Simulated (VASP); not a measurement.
NaI:

```
CELL_PARAMETERS angstrom
5.41651 0.00000 0.00000
-2.70825 4.69083 0.00000
0.00000 0.00000 6.45911
ATOMIC_POSITIONS crystal
Na 0.33333 0.66667 0.93745
Na 0.66667 0.33333 0.43745
I 0.33333 0.66667 0.43755
I 0.66667 0.33333 0.93755
```

Base run:

* Program: VASP 6.6.1
* Functional: LDA
* Potentials or basis: VASP PAW LDA potentials, release 64 (Na_pv, I)
* Cutoff: 520 eV
* k mesh: 6 × 6 × 4
* Occupations: gaussian, width 0.01 eV
* Spin: no spin polarisation

Its results: band gap on the k mesh 3.25 eV; pressure -1.1 GPa.

Question: The run is repeated on the same cell with these changes: functional from LDA to r2SCAN; potentials or basis from VASP PAW LDA potentials, release 64 (Na_pv, I) to VASP PAW PBE potentials, release 64 (Na_pv, I). What comes out?

Answer: Band gap on the k mesh 4.19 eV; pressure -0.1 GPa.

Caveats: the structure was generated, so it needn't be the stable form of NaI; spin-orbit coupling is left out, which moves the levels of the heavy elements; the PAW data sets were made with another functional, which shifts forces and pressure a little (at least some runs).

A k mesh can miss the band edges.

Wall-clock times with 4 atoms in the input: LDA single point, 27 s; r2SCAN single point, 2.5 min. They ran on one MPI rank of Intel Xeon 6975P-C (Granite Rapids). Launch command: `mpirun -np 1 vasp_std > vasp.out`. The times give a sense of scale, and aren't a controlled comparison. The hosts were shared with other jobs.
